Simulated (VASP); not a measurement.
# Ga4As3P (F-43m) in VASP: notebook

Ga4As3P is run at these levels: PBE; tasks: single point.

Program: VASP 6.6.1. These are calculated values, not measurements. Logs are shortened: lines on timing, memory, paths and dates and some standing lists are left out, and cuts for length are marked.

## 1. The cell of the first run

It takes space group F-43m (No. 216, cubic). Conventional cell: a = 11.100 Å, b = 11.100 Å, c = 11.100 Å, α = 90.00°, β = 90.00°, γ = 90.00°. Within 3.2 Å of Ga (site symmetry 3m) lie 2 As at 2.40 Å. As (site symmetry -43m) has 4 Ga at 2.40 Å within 3.2 Å. As (site symmetry -43m) has 4 Ga at 2.40 Å within 3.2 Å.

The cell was generated, and may not be a known phase.

## 2. Single point, PBE

INCAR reads:

```
SYSTEM = Ga4As3P
  PREC = Accurate
  ENCUT = 500
  EDIFF = 1E-6
  ISMEAR = 0
  SIGMA = 0.2
  LREAL = .False.
  LASPH = .True.
  NELM = 120
  ALGO = Normal
  ISIF = 2
  LWAVE = .False.
  LCHARG = .False.
  GGA = PE
  NBANDS = 46
  GGA_COMPAT = .False.
```

KPOINTS reads:

```
regular mesh
0
Gamma
  3 3 3
  0 0 0
```

POSCAR reads:

```
Ga4As3P
1.0
    0.0000000000      5.5498279266      5.5498279266
    5.5498279266      0.0000000000      5.5498279266
    5.5498279266      5.5498279266      0.0000000000
Ga P As
4 1 3
Direct
    0.6249892891      0.6249892891      0.6249892891
    0.6249892891      0.6249892891      0.1250321327
    0.6249892891      0.1250321327      0.6249892891
    0.1250321327      0.6249892891      0.6249892891
    0.2500000000      0.2500000000      0.2500000000
    0.7500000000      0.7500000000      0.7500000000
    0.5000000000      0.5000000000      0.5000000000
    0.0000000000      0.0000000000      0.0000000000
```

Potentials or basis: VASP PAW PBE potentials, release 64 (Ga_d, P, As).

Started as:

```sh
cat potpaw_PBE.64/Ga_d/POTCAR potpaw_PBE.64/P/POTCAR potpaw_PBE.64/As/POTCAR > POTCAR
mpirun -np 1 vasp_std > vasp.out
```

OUTCAR:

```text
SYSTEM = Ga4As3P
   PREC = Accurate
   ENCUT = 500
   EDIFF = 1E-6
   ISMEAR = 0
   LREAL = .False.
   LASPH = .True.
   NELM = 120
   ISIF = 2
   GGA = PE

 ion  position               nearest neighbor table
   1  0.625  0.625  0.625-   7 2.40   6 2.40
   2  0.625  0.625  0.125-   7 2.40   6 2.40
   3  0.625  0.125  0.625-   7 2.40   6 2.40
   4  0.125  0.625  0.625-   7 2.40   6 2.40
   5  0.250  0.250  0.250-
   6  0.750  0.750  0.750-   1 2.40   2 2.40   3 2.40   4 2.40
   7  0.500  0.500  0.500-   2 2.40   3 2.40   4 2.40   1 2.40
   8  0.000  0.000  0.000-

  LATTYP: Found a face centered cubic cell.
 ALAT       =    11.0996558532

  Lattice vectors:

 A1 = (   0.0000000000,   5.5498279266,   5.5498279266)
 A2 = (   5.5498279266,   0.0000000000,   5.5498279266)
 A3 = (   5.5498279266,   5.5498279266,   0.0000000000)

Analysis of symmetry for initial positions (statically):
=====================================================================
 Subroutine PRICEL returns:
 Original cell was already a primitive cell.

 Routine SETGRP: Setting up the symmetry group for a
 face centered cubic supercell.

 Subroutine GETGRP returns: Found 24 space group operations
 (whereof 24 operations were pure point group operations)
 out of a pool of 48 trial point group operations.

The static configuration has the point symmetry T_d .

Analysis of symmetry for dynamics (positions and initial velocities):
=====================================================================
 Subroutine PRICEL returns:
 Original cell was already a primitive cell.

 Routine SETGRP: Setting up the symmetry group for a
 face centered cubic supercell.

 Subroutine GETGRP returns: Found 24 space group operations
 (whereof 24 operations were pure point group operations)
 out of a pool of 48 trial point group operations.

The dynamic configuration has the point symmetry T_d .

 Subroutine INISYM returns: Found 24 space group operations
 (whereof 24 operations are pure point group operations),
 and found     1 'primitive' translations

----------------------------------------------------------------------------------------

                                     Primitive cell

  volume of cell :     341.8759

[... 80 lines left out ...]
   LREAL  =      F    real-space projection
   EDIFFG = 0.1E-04   stopping-criterion for IOM
   NSW    =      0    number of steps for IOM
   IBRION =     -1    ionic relax: 0-MD 1-quasi-New 2-CG
   NFREE  =      0    steps in history (QN), initial steepest desc. (CG)
   ISIF   =      2    stress and relaxation
   ISYM   =      2    0-nonsym 1-usesym 2-fastsym
   POTIM  = 0.5000    time-step for ionic-motion
   TEBEG  =    0.0;   TEEND  =   0.0 temperature during run
   PSTRESS=    0.0 pullay stress
   NELECT =      72.0000    total number of electrons
   NUPDOWN=      -1.0000    fix difference up-down
   EMIN   =  10.00;   EMAX   =-10.00  energy-range for DOS
   EFERMI =   0.00;   METHOD = LEGACY
   ISMEAR =     0;   SIGMA  =   0.20  broadening in eV -4-tet -1-fermi 0-gaus
   EFERMI_NEDOS =   21; number of points for ismear=-14 and -15
   IALGO  =     38    algorithm
   IMIX   =      4    mixing-type and parameters
     AMIX     =   0.40;   BMIX     =  1.00
     AMIX_MAG =   1.60;   BMIX_MAG =  1.00
  volume/ion in A,a.u.               =      42.73       288.39
  Fermi-wavevector in a.u.,A,eV,Ry     =   0.974009  1.840609 12.907750  0.948693
  Thomas-Fermi vector in A             =   2.104434
   LORBIT       =      0    0 simple, 1 ext, 2 COOP (PROOUT), +10 PAW based schemes
   GGA     = PE    functional components
   LHFCALC =     F    Hartree Fock is set to
   AEXX    =    0.0000 exact exchange contribution
   IVDW    =     0    specifies the selected vdW correction
   LEPSILON=     F    determine dielectric tensor
   LRPA    =     F    only Hartree local field effects (RPA)
 non-spin polarized calculation
 Gauss-broadening in eV      SIGMA  =   0.20
  energy-cutoff  :      500.00
  volume of cell :      341.88
 maximum number of plane-waves:      8712
 NGX is ok and might be reduce to    60

 number of electron      72.0000049 magnetization

 Free energy of the ion-electron system (eV)
  ---------------------------------------------------
  ext. energy  EPLUGINS =         0.00000000
  ---------------------------------------------------
  free energy    TOTEN  =       -19.54214021 eV

  energy without entropy =      -19.27098680  energy(sigma->0) =      -19.40656350

 E-fermi :   0.1818     XC(G=0):  -7.0193

 val. band max:        0.0587952612   @ k =  -0.3333   0.3333   0.0000
 cond. band min:       0.1869844300   @ k =   0.3333   0.3333   0.0000
 fundamental gap:      0.1281891688
 Fermi energy:         0.1818407377

 k-point     1 :       0.0000    0.0000    0.0000
  band No.  band energies     occupation
      1     -15.7414      2.00000
      2     -15.4508      2.00000
      3     -15.4508      2.00000
      4     -15.4508      2.00000
      5     -15.3859      2.00000
      6     -15.3859      2.00000
[... 185 lines left out ...]
     45       2.9124      0.00000
     46       2.9557      0.00000

------------------------ aborting loop because EDIFF is reached ----------------------------------------

  FORCE on cell =-STRESS in cart. coord.  units (eV):
  Direction    XX          YY          ZZ          XY          YZ          ZX
  --------------------------------------------------------------------------------------
  -------------------------------------------------------------------------------------
  Total        1.4058930      1.4058930      1.4058930      0.0000000     -0.0000000      0.0000000
  in kB        6.5886177      6.5886177      6.5886177      0.0000000     -0.0000000      0.0000000
  external PRESSURE =       6.5886177 kB  Pullay stress =       0.0000000 kB

 VOLUME and BASIS-vectors are now :
 -----------------------------------------------------------------------------
  energy-cutoff  :      500.00
  volume of cell :      341.88
      direct lattice vectors                 reciprocal lattice vectors
     0.000000000  5.549827927  5.549827927    -0.090092883  0.090092883  0.090092883
     5.549827927  0.000000000  5.549827927     0.090092883 -0.090092883  0.090092883
     5.549827927  5.549827927  0.000000000     0.090092883  0.090092883 -0.090092883

 POSITION                                       TOTAL-FORCE (eV/Angst)
 -----------------------------------------------------------------------------------
      6.93717      6.93717      6.93717         0.000459      0.000459      0.000459
      4.16249      4.16249      6.93717        -0.000459     -0.000459      0.000459
      4.16249      6.93717      4.16249        -0.000459      0.000459     -0.000459
      6.93717      4.16249      4.16249         0.000459     -0.000459     -0.000459
      2.77491      2.77491      2.77491        -0.000000     -0.000000     -0.000000
      8.32474      8.32474      8.32474        -0.000000     -0.000000     -0.000000
      5.54983      5.54983      5.54983        -0.000000     -0.000000     -0.000000
      0.00000      0.00000      0.00000        -0.000000     -0.000000     -0.000000
 -----------------------------------------------------------------------------------
    total drift:                                0.000000      0.000000      0.000000

  FREE ENERGIE OF THE ION-ELECTRON SYSTEM (eV)
  ---------------------------------------------------
  free  energy   TOTEN  =       -19.5421402127 eV

  energy  without entropy=      -19.2709867954  energy(sigma->0) =      -19.40656350
```

OSZICAR:

```text
N       E                     dE             d eps       ncg     rms          rms(c)
DAV:   1     0.514818929312E+03    0.51482E+03   -0.31368E+04   382   0.170E+03
DAV:   2     0.543762526334E+02   -0.46044E+03   -0.44721E+03   420   0.428E+02
DAV:   3    -0.152016466241E+02   -0.69578E+02   -0.67145E+02   416   0.138E+02
DAV:   4    -0.206754457987E+02   -0.54738E+01   -0.52983E+01   504   0.370E+01
DAV:   5    -0.207969992198E+02   -0.12155E+00   -0.12124E+00   410   0.542E+00    0.701E+00
DAV:   6    -0.227437618011E+02   -0.19468E+01   -0.43617E+01   456   0.114E+01    0.847E+00
DAV:   7    -0.197227851216E+02    0.30210E+01   -0.48952E+00   438   0.385E+00    0.390E+00
DAV:   8    -0.196226287449E+02    0.10016E+00   -0.34074E+00   444   0.190E+00    0.281E+00
DAV:   9    -0.195987323163E+02    0.23896E-01   -0.15184E+00   444   0.150E+00    0.169E+00
DAV:  10    -0.196051275285E+02   -0.63952E-02   -0.16339E+00   446   0.122E+00    0.175E+00
DAV:  11    -0.195504863249E+02    0.54641E-01   -0.85105E-01   468   0.797E-01    0.662E-01
DAV:  12    -0.195433154823E+02    0.71708E-02   -0.14077E-01   380   0.431E-01    0.307E-01
DAV:  13    -0.195429062580E+02    0.40922E-03   -0.35914E-02   444   0.166E-01    0.190E-01
DAV:  14    -0.195421238062E+02    0.78245E-03   -0.72618E-03   396   0.658E-02    0.220E-02
DAV:  15    -0.195421403144E+02   -0.16508E-04   -0.13233E-04   348   0.311E-02    0.163E-02
DAV:  16    -0.195421437694E+02   -0.34551E-05   -0.92400E-06   408   0.951E-03    0.133E-02
DAV:  17    -0.195421402452E+02    0.35242E-05   -0.16880E-05   326   0.532E-03    0.285E-03
DAV:  18    -0.195421402127E+02    0.32524E-07   -0.16364E-06   240   0.240E-03
   1 F= -.19542140E+02 E0= -.19406564E+02  d E =-.271153E+00
```

stdout:

```text
POSCAR found type information on POSCAR GaP As
 POSCAR found :  3 types and       8 ions
 scaLAPACK will be used
 LDA part: xc-table for (Slater+PW92), standard interpolation
 POSCAR, INCAR and KPOINTS ok, starting setup
 FFT: planning ... GRIDC
 FFT: planning ... GRID_SOFT
 FFT: planning ... GRID
 WAVECAR not read
 entering main loop
```

Run time: 2.7 min. Hardware: 1 thread of Intel Xeon 8481C, shared host; peak memory 0.52 GiB.

Results:

- Free energy: -19.5421 eV
- Pressure: 0.7 GPa
- Band gap on the k mesh: zero (bands 36 and 37 overlap by 0.16 eV)

Levels at points of the mesh, in eV from the Fermi level:
```tsv
k point	band 33	band 34	band 35	band 36	band 37	band 38	band 39	band 40
(0.00, 0.00, 0.00)	-0.42	-0.42	-0.16	-0.16	-0.16	0.29	0.29	1.62
```

Caveat: semilocal functionals underestimate gaps, and a narrow one can read as zero.

## 3. Single point, PBE

This run uses another cell than the first one, of 39.08 Å³/atom.

INCAR reads:

```
PREC = Accurate ; ENCUT = 500
EDIFF = 1E-6 ; ISMEAR = 0
SIGMA = 0.2 ; LREAL = F
LASPH = T ; NELM = 120
ALGO = Normal ; ISIF = 2
LWAVE = F ; LCHARG = F
GGA = PE ; NBANDS = 46
GGA_COMPAT = F
```

KPOINTS reads:

```
Automatic mesh
0
Gamma
  3 3 3
```

POSCAR reads:

```
Ga4As3P
1.0
    0.0000000000      5.3866893881      5.3866893881
    5.3866893881      0.0000000000      5.3866893881
    5.3866893881      5.3866893881      0.0000000000
Ga P As
4 1 3
Direct
    0.1219584485      0.1219584485      0.1219584485
    0.1219584485      0.1219584485      0.6341246544
    0.1219584485      0.6341246544      0.1219584485
    0.6341246544      0.1219584485      0.1219584485
    0.0000000000      0.0000000000      0.0000000000
    0.2500000000      0.2500000000      0.2500000000
    0.5000000000      0.5000000000      0.5000000000
    0.7500000000      0.7500000000      0.7500000000
```

Potentials or basis: VASP PAW PBE potentials, release 64 (Ga_d, P, As).

Started as:

```sh
cat potpaw_PBE.64/Ga_d/POTCAR potpaw_PBE.64/P/POTCAR potpaw_PBE.64/As/POTCAR > POTCAR
mpirun -np 1 vasp_std > vasp.out
```

It took 78 s on 1 thread of Intel Xeon 8481C, shared host; peak memory 0.45 GiB.

The run converged. Its results:

* Free energy: -20.6222 eV
* Pressure: 0.3 GPa
* Largest force: 0.006 eV/Å
* Band gap on the k mesh: zero (bands 36 and 37 overlap by 0.23 eV)

Forces on the atoms (eV/Å):
```
Ga   0.003  0.003  0.003
Ga  -0.003 -0.003  0.003
Ga  -0.003  0.003 -0.003
Ga   0.003 -0.003 -0.003
P    0.000  0.000  0.000
As   0.000  0.000  0.000
As   0.000  0.000  0.000
As   0.000  0.000  0.000
```

Levels at points of the mesh, in eV from the Fermi level:
| k point | band 34 | band 35 | band 36 | band 37 | band 38 | band 39 |
| --- | --- | --- | --- | --- | --- | --- |
| (0.00, 0.00, 0.00) | -0.56 | -0.25 | -0.25 | -0.25 | 0.10 | 0.10 |

Caveat: semilocal functionals underestimate gaps, and a narrow one can read as zero.

The gap in the log of VASP goes by the Fermi energy; the results here count the filled bands.